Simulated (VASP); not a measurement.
Here is a VASP 6.6.1 calculation.

POSCAR

```
SnO2
1.0
    3.1889330223      0.0000000000      0.0000000000
   -1.5944665111      2.7616970083      0.0000000000
    0.0000000000      0.0000000000     28.5336526072
Sn O
1 2
Direct
    0.0000000000      0.0000000000      0.3154170314
    0.3333333333      0.6666666667      0.3501534416
    0.6666666667      0.3333333333      0.2806806212
```

INCAR.step1

```
PREC = Accurate
ENCUT = 520
ISMEAR = 0
SIGMA = 0.01
LREAL = F
LASPH = T
NELM = 80
LDIPOL = T
IDIPOL = 3
DIPOL = 0.5 0.5 0.315
NBANDS = 20
GGA = PE
ALGO = Normal
EDIFF = 1E-4
LWAVE = T
LCHARG = F
```

File INCAR.step2:

```
PREC = Accurate
ENCUT = 520
EDIFF = 1E-6
ISMEAR = 0
SIGMA = 0.01
LREAL = F
LASPH = T
NELM = 80
ALGO = Normal
ISIF = 2
LWAVE = F
LCHARG = F
LDIPOL = T
IDIPOL = 3
DIPOL = 0.5 0.5 0.315
METAGGA = R2SCAN
LMIXTAU = T
NBANDS = 20
ISTART = 1
```

KPOINTS

```
regular mesh
0
Gamma
  12 12 1
```

Potentials or basis: VASP PAW PBE potentials, release 64 (Sn_d, O).

Launch:

```sh
$ cat potpaw_PBE.64/Sn_d/POTCAR potpaw_PBE.64/O/POTCAR > POTCAR
$ cp INCAR.step1 INCAR
$ mpirun -np 1 vasp_std > vasp.out
$ cp INCAR.step2 INCAR
$ mpirun -np 1 vasp_std > vasp.out
```

(1) What does it give for the band gap on the k mesh?

(2) Estimate the largest force.

Results:

(1) 3.43 eV (least direct gap 4.08 eV).

(2) 0.089 eV/Å.

Caveat: the PAW data sets were made with another functional, which shifts forces and pressure a little; spin-orbit coupling is left out, which moves the levels of the heavy elements.

Time and hardware: the r2SCAN single point behind this (3 atoms in its input) took 15 min of wall time on one MPI rank of Intel Xeon 8259CL. The host was shared with other jobs.
